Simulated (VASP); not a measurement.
Ca, 1 atom in the cell. The structure is cubic, space group Fm-3m (No. 225). The conventional cell has a = 5.456 Å, b = 5.456 Å, c = 5.456 Å, α = 90.00°, β = 90.00°, γ = 90.00°. Within 5.1 Å of Ca (site symmetry m-3m) lie 12 Ca at 3.86 Å. 

- Program: VASP 6.6.1
- Task: single point
- Functional: PBEsol
- Potentials or basis: VASP PAW PBE potentials, release 64 (Ca_sv)
- Cutoff: 500 eV
- k mesh: 13 × 13 × 13
- Occupations: fermi-dirac, width 0.08 eV
- Spin: no spin polarisation
- Dipole correction: no
- Further INCAR settings: ALGO = Normal; EDIFF = 1e-06; NBANDS = 11

Potentials or basis: VASP PAW PBE potentials, release 64 (Ca_sv).

Run with:

```console
$ cat potpaw_PBE.64/Ca_sv/POTCAR > POTCAR
$ mpirun -np 1 vasp_std > vasp.out
```

Hardware: 1 thread of Intel(R) Xeon(R) Processor (Emerald Rapids), with other jobs on the host.

Problem. Estimate the wall time of this run.

Solution. Run time: 26 s on 1 thread of Intel(R) Xeon(R) Processor (Emerald Rapids), with other jobs on the host, peak memory 0.17 GiB. Counts: scf iterations 10, k points 84.
